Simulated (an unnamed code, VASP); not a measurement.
**Two plane-wave programs on NaHf**

```
Na Hf
1.0
     6.18738    0.00000    0.00000
     0.00000    1.51350    2.65877
     0.00000   -1.51350    2.65877
Na Hf
1 1
Direct
  0.50000 0.03346 0.03346
  0.00000 0.70888 0.70888
```

Change from the starting cell: the structure that the rattled CuAu (L1_0) type (P4/mmm, No. 123) fell into.

Alike in both runs: task relaxation of cell and atoms; functional PBE; k mesh 10 × 20 × 20; occupations gaussian, width 0.1 eV; no spin polarisation.

```csv
,VASP,unnamed code
version,VASP 6.6.1,unnamed code
potentials or method,"VASP PAW PBE potentials, release 64 (Na_pv, Hf_pv)","scalar-relativistic, plane waves, PAW"
plane-wave cutoff (eV),600,420
valence electrons in the cell,17,35
```

The unnamed code gave:

- gap on the k mesh at the Fermi level, each at its own relaxed structure (eV): none
- relaxed volume (Å³/atom): 24.80
- relaxed length of the cell vector where the two differ most in proportion (Å): 6.196

Which values does VASP return?

gap on the k mesh at the Fermi level, each at its own relaxed structure (eV): none; relaxed volume (Å³/atom): 24.76; relaxed length of the cell vector where the two differ most in proportion (Å): 6.200.

A gap of «none» marks a metal or a gap that the smearing closes. VASP's potentials hold 17 valence electrons a cell and the unnamed code's 35, so a difference there can come from the potentials and not from the codes.

Spin-orbit coupling is off throughout.

How long it took:

|  | VASP | unnamed code |
| --- | --- | --- |
| wall time | not given | 164 s |
| run on | 1 core | 1 thread |
| processor | Intel Xeon 8259CL | Intel Xeon 6975P-C (Granite Rapids) |
| launch command | `mpirun -np 1 vasp_std > vasp.out` | `dft run input.yaml --threads 1 --pin off --max-ram 2560MiB --backend cpu --events-out ev --progress --plain --runs-dir out` |

Each run was timed once on a shared host, so it is rough. The unnamed code's time covers its whole relaxation, of 5 steps. The unnamed code was a development build. These times show the scale of the cost.
